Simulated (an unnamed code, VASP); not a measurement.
## Two plane-wave programs on Si

```
Si
1.0
    -1.54924    1.58556    2.29938
     1.54924   -1.58556    2.29938
     1.54924    1.58556   -2.29938
Si
1
Direct
  0.50000 0.50000 0.00000
```

Alike in both runs: task relaxation of cell and atoms; functional PBE; k mesh 8 × 8 × 8; occupations gaussian, width 0.1 eV; no spin polarisation.

```csv
,VASP,unnamed code
version,VASP 6.6.1,unnamed code
potentials or method,"VASP PAW PBE potentials, release 64 (Si), cutoff 500 eV","scalar-relativistic, plane waves, PAW"
valence electrons in the cell,4,4
```

```csv
,VASP,unnamed code,unnamed code less VASP
"gap on the k mesh at the Fermi level, each at its own relaxed structure (eV)",none,none,-
relaxed volume (Å³/atom),14.63,14.51,-0.119
relaxed cell length with the largest relative difference (Å),2.704,2.722,+0.0188
```

A gap of «none» marks a metal or a gap that the smearing closes.

Noted on VASP's run: the volume moved by over 15 %.

Time and hardware:

- unnamed code: 10 s of wall time on 1 thread of an Intel Xeon Platinum 8375C (Ice Lake), started by `dft run input.yaml --threads 1 --pin off --max-ram 2560MiB --backend cpu --events-out ev --progress --plain --runs-dir out`.

Each run was timed once on a host shared with other jobs, which can slow it. The unnamed code's time covers its whole relaxation, of 9 steps. The unnamed code was a development build. These times show the scale of the cost.
